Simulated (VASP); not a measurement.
# MnS in VASP: notebook

Runs on MnS. Level: LDA. Tasks: single point.

Program: VASP 6.6.1. These are calculated values, not measurements. Logs are shortened: lines on timing, memory, paths and dates and some standing lists are left out, and cuts for length are marked.

## Step 1: The cell of the first run

It takes space group I4/mmm (No. 139, tetragonal). Conventional cell: a = 3.426 Å, b = 3.426 Å, c = 4.879 Å, α = 90.00°, β = 90.00°, γ = 90.00°. Mn (site symmetry 4/mmm) has 6 S at 2.42 to 2.44 Å within 3.2 Å. Within 3.2 Å of S (site symmetry 4/mmm) lie 6 Mn at 2.42 to 2.44 Å.

## Step 2: Single point, LDA, collinear spin, antiferromagnetic start

File INCAR:

```
  ALGO = Normal
  EDIFF = 1E-6
  ENCUT = 500
  GGA_COMPAT = F
  ISIF = 2
  ISMEAR = 0
  ISPIN = 2
  LASPH = T
  LCHARG = F
  LMAXMIX = 4
  LORBIT = 11
  LREAL = F
  LWAVE = F
  MAGMOM = 4.45 -4.45 0 0
  NBANDS = 31
  NELM = 200
  PREC = Accurate
  SIGMA = 0.1
```

File KPOINTS:

```
k-points
0
Gamma
  6 6 4
```

File POSCAR:

```
MnS
1.0
    0.0000000000      2.4225344756     -2.4225344756
    0.0000000000      2.4225344756      2.4225344756
    4.8786089539      0.0000000000      0.0000000000
Mn S
2 2
Direct
    0.0000000000      0.0000000000      0.0000000000
    0.5000000000      0.5000000000      0.5000000000
    0.0000000000      1.0000000000      0.5000000000
    0.5000000000      1.5000000000      1.0000000000
```

Potentials or basis: VASP PAW LDA potentials, release 64 (Mn_pv, S).

Command:

```sh
$ cat potpaw_LDA.64/Mn_pv/POTCAR potpaw_LDA.64/S/POTCAR > POTCAR
$ mpirun -np 1 vasp_std > vasp.out
```

OUTCAR:

```text
EDIFF = 1E-6
   ENCUT = 500
   ISIF = 2
   ISMEAR = 0
   ISPIN = 2
   LASPH = T
   LORBIT = 11
   LREAL = F
   NELM = 200
   PREC = Accurate

 ion  position               nearest neighbor table
   1  0.000  0.000  0.000-   4 2.42   4 2.42   4 2.42   4 2.42   3 2.44   3 2.44
   2  0.500  0.500  0.500-   3 2.42   3 2.42   3 2.42   3 2.42   4 2.44   4 2.44
   3  0.000  0.000  0.500-   2 2.42   2 2.42   2 2.42   2 2.42   1 2.44   1 2.44
   4  0.500  0.500  0.000-   1 2.42   1 2.42   1 2.42   1 2.42   2 2.44   2 2.44

  LATTYP: Found a simple tetragonal cell.
 ALAT       =     3.4259811107
 C/A-ratio  =     1.4240034595

  Lattice vectors:

 A1 = (   0.0000000000,   2.4225344756,  -2.4225344756)
 A2 = (   0.0000000000,   2.4225344756,   2.4225344756)
 A3 = (   4.8786089539,   0.0000000000,   0.0000000000)

Analysis of symmetry for initial positions (statically):
=====================================================================
 Subroutine PRICEL returns following result:

  LATTYP: Found a body centered tetragonal cell.
 ALAT       =     3.4259811107
 C/A-ratio  =     1.4240034595
[... 12 lines left out ...]
 Subroutine GETGRP returns: Found 16 space group operations
 (whereof 16 operations were pure point group operations)
 out of a pool of 16 trial point group operations.

The static configuration has the point symmetry D_4h.

Analysis of symmetry for dynamics (positions and initial velocities):
=====================================================================
 Subroutine PRICEL returns following result:

  LATTYP: Found a body centered tetragonal cell.
 ALAT       =     3.4259811107
 C/A-ratio  =     1.4240034595
[... 12 lines left out ...]
 Subroutine GETGRP returns: Found 16 space group operations
 (whereof 16 operations were pure point group operations)
 out of a pool of 16 trial point group operations.

The dynamic configuration has the point symmetry D_4h.

Analysis of structural, dynamic, and magnetic symmetry:
=====================================================================
 Subroutine PRICEL returns following result:

  LATTYP: Found a body centered tetragonal cell.
 ALAT       =     3.4259811107
 C/A-ratio  =     1.4240034595
[... 12 lines left out ...]
 Subroutine GETGRP returns: Found 16 space group operations
 (whereof 16 operations were pure point group operations)
 out of a pool of 16 trial point group operations.

The overall configuration has the point symmetry D_4h.

 Subroutine INISYM returns: Found 16 space group operations
 (whereof 16 operations are pure point group operations),
 and found     2 'primitive' translations

----------------------------------------------------------------------------------------

                                     Primitive cell

  volume of cell :      28.6310

  direct lattice vectors                    reciprocal lattice vectors
    -2.439304477  0.000000000 -2.422534476    -0.204976461  0.206395412 -0.206395412
    -2.439304477  0.000000000  2.422534476    -0.204976461  0.206395412  0.206395412
     2.439304477  2.422534476  0.000000000     0.000000000  0.412790823  0.000000000

  length of vectors
     3.437859744  3.437859744  3.437859744     0.356669990  0.356669990  0.412790823

  position of ions in fractional coordinates (direct lattice)
     0.000000000  0.000000000  0.000000000
     0.500000000  0.500000000  0.000000000

  ion indices of the primitive-cell ions
   primitive index   ion index
                 1           1
                 2           3

----------------------------------------------------------------------------------------

 KPOINTS: k-points

Automatic generation of k-mesh.
 Grid dimensions read from file:
 generate k-points for:    6    6    4

 Generating k-lattice:

  Cartesian coordinates                     Fractional coordinates (reciprocal lattice)
     0.000000000  0.034399235 -0.034399235     0.166666667  0.000000000  0.000000000
     0.000000000  0.034399235  0.034399235     0.000000000  0.166666667  0.000000000
     0.051244115  0.000000000  0.000000000     0.000000000  0.000000000  0.250000000

  Length of vectors
     0.048647865  0.048647865  0.051244115

  Shift w.r.t. Gamma in fractional coordinates (k-lattice)
     0.000000000  0.000000000  0.000000000

 Subroutine IBZKPT returns following result:
 ===========================================

 Found     30 irreducible k-points:

 Following reciprocal coordinates:
            Coordinates               Weight
  0.000000  0.000000  0.000000      1.000000
  0.166667  0.000000  0.000000      4.000000
  0.333333  0.000000  0.000000      4.000000
  0.500000  0.000000  0.000000      2.000000
  0.166667  0.166667  0.000000      4.000000
  0.333333  0.166667  0.000000      8.000000
[... 16 lines left out ...]
  0.333333  0.000000  0.500000      4.000000
  0.500000  0.000000  0.500000      2.000000
 [... further k-points ...]
   k-points           NKPTS =     30   k-points in BZ     NKDIM =     30   number of bands    NBANDS=     31
   number of dos      NEDOS =    301   number of ions     NIONS =      4
   total plane-waves  NPLWV =  28224
   dimension x,y,z NGX =    28 NGY =   28 NGZ =   36
   dimension x,y,z NGXF=    56 NGYF=   56 NGZF=   72
   ions per type =               2   2
   NGX,Y,Z   is equivalent  to a cutoff of  13.59, 13.59, 12.27 a.u.
   NGXF,Y,Z  is equivalent  to a cutoff of  27.17, 27.17, 24.54 a.u.
 SYSTEM =  unknown system
   PREC   = accura    normal or accurate (medium, high low for compatibility)
   ISTART =      0    job   : 0-new  1-cont  2-samecut
   ICHARG =      2    charge: 1-file 2-atom 10-const
   ISPIN  =      2    spin polarized calculation?
   LNONCOLLINEAR =      F non collinear calculations
   LSORBIT =      F    spin-orbit coupling
   LASPH  =      T    aspherical Exc in radial PAW
   ENCUT  =  500.0 eV  36.75 Ry    6.06 a.u.   6.25  6.25  8.89*2*pi/ulx,y,z
   NELM   =    200;   NELMIN=  2; NELMDL= -5     # of ELM steps
   EDIFF  = 0.1E-05   stopping-criterion for ELM
   LREAL  =      F    real-space projection
   EDIFFG = 0.1E-04   stopping-criterion for IOM
   NSW    =      0    number of steps for IOM
   IBRION =     -1    ionic relax: 0-MD 1-quasi-New 2-CG
   NFREE  =      0    steps in history (QN), initial steepest desc. (CG)
   ISIF   =      2    stress and relaxation
   ISYM   =      2    0-nonsym 1-usesym 2-fastsym
   POTIM  = 0.5000    time-step for ionic-motion
   TEBEG  =    0.0;   TEEND  =   0.0 temperature during run
   PSTRESS=    0.0 pullay stress
   NELECT =      38.0000    total number of electrons
   NUPDOWN=      -1.0000    fix difference up-down
   EMIN   =  10.00;   EMAX   =-10.00  energy-range for DOS
   EFERMI =   0.00;   METHOD = LEGACY
   ISMEAR =     0;   SIGMA  =   0.10  broadening in eV -4-tet -1-fermi 0-gaus
   EFERMI_NEDOS =   21; number of points for ismear=-14 and -15
   IALGO  =     38    algorithm
   IMIX   =      4    mixing-type and parameters
     AMIX     =   0.40;   BMIX     =  1.00
     AMIX_MAG =   1.60;   BMIX_MAG =  1.00
  volume/ion in A,a.u.               =      14.32        96.61
  Fermi-wavevector in a.u.,A,eV,Ry     =   1.427953  2.698441 27.742974  2.039051
  Thomas-Fermi vector in A             =   2.548067
   LORBIT       =     11    0 simple, 1 ext, 2 COOP (PROOUT), +10 PAW based schemes
   GGA     = CA    functional components
   LHFCALC =     F    Hartree Fock is set to
   AEXX    =    0.0000 exact exchange contribution
   IVDW    =     0    specifies the selected vdW correction
   LEPSILON=     F    determine dielectric tensor
   LRPA    =     F    only Hartree local field effects (RPA)
 spin polarized calculation
 Gauss-broadening in eV      SIGMA  =   0.10
  energy-cutoff  :      500.00
  volume of cell :       57.26
 maximum number of plane-waves:      1480
 NGX is ok and might be reduce to    28

 number of electron      38.0000009 magnetization      -0.0000000

 number of electron      38.0000009 magnetization       0.0000000

 Free energy of the ion-electron system (eV)
  ---------------------------------------------------
  ext. energy  EPLUGINS =         0.00000000
  ---------------------------------------------------
  free energy    TOTEN  =       -30.64143403 eV

  energy without entropy =      -30.62624796  energy(sigma->0) =      -30.63384100

 E-fermi :   8.9675     XC(G=0): -12.0341

 val. band max:        8.8872161151   @ k =   0.5000   0.1667   0.0000
 cond. band min:       8.9831905516   @ k =   0.5000   0.5000   0.2500
 fundamental gap:      0.0959744365
 Fermi energy:         8.9674536049

 spin component 1

 k-point     1 :       0.0000    0.0000    0.0000
  band No.  band energies     occupation
      1     -40.7985      1.00000
      2     -40.6964      1.00000
      3     -40.6964      1.00000
      4     -37.3879      1.00000
      5     -37.2988      1.00000
      6     -37.2988      1.00000
[... 805 lines left out ...]
     30      15.2007      0.00000
     31      20.3513      0.00000

 [... further k-points ...]

 spin component 2

 k-point     1 :       0.0000    0.0000    0.0000
  band No.  band energies     occupation
      1     -40.7985      1.00000
      2     -40.6964      1.00000
      3     -40.6964      1.00000
      4     -37.3879      1.00000
      5     -37.2988      1.00000
      6     -37.2988      1.00000
[... 805 lines left out ...]
     30      15.2007      0.00000
     31      20.3513      0.00000

 [... further k-points ...]

------------------------ aborting loop because EDIFF is reached ----------------------------------------

  FORCE on cell =-STRESS in cart. coord.  units (eV):
  Direction    XX          YY          ZZ          XY          YZ          ZX
  --------------------------------------------------------------------------------------
  -------------------------------------------------------------------------------------
  Total       -0.4307191     -0.4870238     -0.4870238     -0.0000000      0.0000000     -0.0000000
  in kB      -12.0514353    -13.6268299    -13.6268299     -0.0000000      0.0000000     -0.0000000
  external PRESSURE =     -13.1016984 kB  Pullay stress =       0.0000000 kB

 VOLUME and BASIS-vectors are now :
 -----------------------------------------------------------------------------
  energy-cutoff  :      500.00
  volume of cell :       57.26
      direct lattice vectors                 reciprocal lattice vectors
     0.000000000  2.422534476 -2.422534476     0.000000000  0.206395412 -0.206395412
     0.000000000  2.422534476  2.422534476     0.000000000  0.206395412  0.206395412
     4.878608954  0.000000000  0.000000000     0.204976461  0.000000000  0.000000000

 POSITION                                       TOTAL-FORCE (eV/Angst)
 -----------------------------------------------------------------------------------
      0.00000      0.00000      0.00000        -0.000000     -0.000000     -0.000000
      2.43930      2.42253      0.00000         0.000000      0.000000     -0.000000
      2.43930      0.00000      0.00000        -0.000000      0.000000      0.000000
      0.00000      2.42253      0.00000        -0.000000      0.000000      0.000000
 -----------------------------------------------------------------------------------
    total drift:                                0.000000      0.000000      0.000000

  FREE ENERGIE OF THE ION-ELECTRON SYSTEM (eV)
  ---------------------------------------------------
  free  energy   TOTEN  =       -30.6414340329 eV

  energy  without entropy=      -30.6262479603  energy(sigma->0) =      -30.63384100

 total charge

# of ion       s       p       d       tot
------------------------------------------
    1        0.267   6.234   5.102  11.603
    2        0.267   6.234   5.102  11.603
    3        1.323   2.412   0.000   3.736
    4        1.323   2.412   0.000   3.736
--------------------------------------------------
tot          3.180  17.292  10.204  30.677

 magnetization (x)

# of ion       s       p       d       tot
------------------------------------------
    1        0.030   0.030   3.425   3.485
    2       -0.030  -0.030  -3.425  -3.485
    3       -0.006  -0.028   0.000  -0.035
    4        0.006   0.028   0.000   0.035
--------------------------------------------------
tot          0.000   0.000   0.000   0.000
```

Run time: 81 s. Hardware: 1 thread of Intel Xeon 8481C, shared host; peak memory 0.2 GiB.

Results:

| Quantity | Value |
| --- | --- |
| Free energy | -30.6414 eV |
| Pressure | -1.3 GPa |
| Band gap on the k mesh | zero (filled and empty bands overlap) |
| Net moment | 0.00 μB per cell |
| Site moments | Mn +3.48, -3.48; S -0.04, +0.04 μB |
| Valence electrons inside the program's atomic spheres | Mn 11.60; S 3.74 |

Levels at points of the mesh, in eV from the Fermi level:
Spin up:
```csv
k point,band 15,band 16,band 17,band 18,band 19,band 20,band 21,band 22,band 23,band 24
"(0.00, 0.00, 0.00)",-2.82,-2.55,-1.98,-1.98,-1.96,-1.33,-0.22,0.26,0.26,0.59
"(0.50, 0.00, 0.00)",-2.60,-2.29,-1.66,-1.48,0.24,0.51,0.92,0.94,1.32,3.38
"(0.50, 0.50, 0.00)",-3.64,-3.64,-2.49,-2.06,-1.78,-0.20,-0.20,0.50,0.81,1.04
"(0.00, 0.00, 0.50)",-3.47,-2.87,-1.52,-1.52,-1.50,-0.71,-0.25,0.86,0.86,1.49
"(0.50, 0.00, 0.50)",-2.15,-2.07,-1.88,0.18,0.59,0.81,1.69,1.94,3.08,3.15
"(0.50, 0.50, 0.50)",-2.23,-2.23,-2.06,-1.64,-1.59,0.28,0.28,0.65,1.04,1.19
```
Spin down:
```csv
k point,band 17,band 18,band 19,band 20,band 21,band 22
"(0.00, 0.00, 0.00)",-1.98,-1.98,-1.96,-1.33,-0.22,0.26
"(0.50, 0.00, 0.00)",-1.66,-1.48,0.24,0.51,0.92,0.94
"(0.50, 0.50, 0.00)",-2.49,-2.06,-1.78,-0.20,-0.20,0.50
"(0.00, 0.00, 0.50)",-1.52,-1.52,-1.50,-0.71,-0.25,0.86
"(0.50, 0.00, 0.50)",-1.88,0.18,0.59,0.81,1.69,1.94
"(0.50, 0.50, 0.50)",-2.06,-1.64,-1.59,0.28,0.28,0.65
```

Caveat: the antiferromagnetic order is the one typed at the start, and another may lie lower; semilocal functionals often make such compounds metallic where correlation or magnetic order opens a gap, which also shifts bond lengths. With open d or f shells a metallic result of LDA can be an artefact of self-interaction; +U or a hybrid may open a gap.

[end of part 1 of 2]

The gap in the log of VASP goes by the Fermi energy; the results here count the filled bands.